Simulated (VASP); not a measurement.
# WSO: single point with r2SCAN

The system is WSO, a slab with vacuum.

```
W O S
1.0
     2.99207    0.00748    0.00000
    -1.48956    2.58747    0.00000
     0.00000    0.00000   30.21242
W O S
1 1 1
Direct
  0.33307 0.66667 0.30307
  0.66692 0.33333 0.34127
  0.66668 0.33333 0.24934
```

This cell differs from its parent crystal: shear xy strain +0.5%.

- Program: VASP 6.6.1
- Task: single point
- Functional: r2SCAN
- Potentials or basis: VASP PAW PBE potentials, release 64 (W_sv, O, S)
- Cutoff: 520 eV
- k mesh: 12 × 12 × 1
- Occupations: gaussian, width 0.01 eV
- Spin: no spin polarisation

```json
{
  "Largest force": "0.204 eV/Å",
  "Band gap on the k mesh": "1.66 eV (least direct gap 2.54 eV)"
}
```

Forces on the atoms (eV/Å):
```
W   -0.002  0.000 -0.167
O    0.002  0.000  0.204
S    0.000  0.000 -0.037
```

Levels at points of the mesh, in eV from the valence-band top:
```
           k point  band 11  band 12  band 13  band 14  band 15  band 16
(0.00, 0.00, 0.00)    -2.43    -2.38     0.00     2.54     2.60     3.08
(0.50, 0.00, 0.00)    -3.25    -2.50    -1.45     2.71     3.16     3.90
(0.00, 0.50, 0.00)    -3.24    -2.53    -1.43     2.71     3.17     3.89
(0.50, 0.50, 0.00)    -3.23    -2.56    -1.42     2.71     3.17     3.89
```

Run time: 17 min on 1 thread of Intel(R) Xeon(R) 6975P-C (Granite Rapids), on a shared host, peak memory 0.62 GiB.

Caveat: the cell differs from its parent crystal (shear xy strain +0.5%); the PAW data sets were made with another functional, which shifts forces and pressure a little; spin-orbit coupling is left out, which moves the levels of the heavy elements.
